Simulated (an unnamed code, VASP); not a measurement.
Cu: VASP beside the unnamed code

```
Cu
1.0
     0.00000    2.51687    2.51687
     2.51687    0.00000    2.51687
     2.51687    2.51687    0.00000
Cu
2
Direct
  0.12500 0.12500 0.12500
  0.87500 0.87500 0.87500
```

Alike in both runs: task relaxation of cell and atoms; functional r2SCAN; k mesh 11 × 11 × 11; occupations fermi-dirac, width 0.1 eV; no spin polarisation.

|  | VASP | unnamed code |
| --- | --- | --- |
| version | VASP 6.6.1 | unnamed code |
| potentials or method | VASP PAW PBE potentials, release 64 (Cu) | plane waves (500 eV) with PAW, scalar-relativistic |
| plane-wave cutoff (eV) | 660 | 500 |
| valence electrons in the cell | 22 | 38 |

|  | VASP | unnamed code | unnamed code less VASP |
| --- | --- | --- | --- |
| relaxed volume (Å³/atom) | 18.15 | 18.08 | -0.072 |
| relaxed length of the cell vector where the two differ most in proportion (Å) | 3.717 | 3.712 | -0.0049 |

VASP's potentials were made for PBE, not for r2SCAN. VASP's potentials hold 22 valence electrons a cell and the unnamed code's 38, so a difference there can come from the potentials and not from the codes.

Run times:

- unnamed code: 55 s of wall time on 1 thread of an Intel Xeon Platinum 8259CL (Skylake/Cascade Lake), started by `dft run input.yaml --threads 1 --pin off --max-ram 3584MiB --backend cpu --events-out ev --progress --plain --runs-dir out`.

Each run was timed once on a shared host, so it is rough. The unnamed code's time covers its whole relaxation, of 7 steps. The unnamed code was a development build. These times show the scale of the cost.
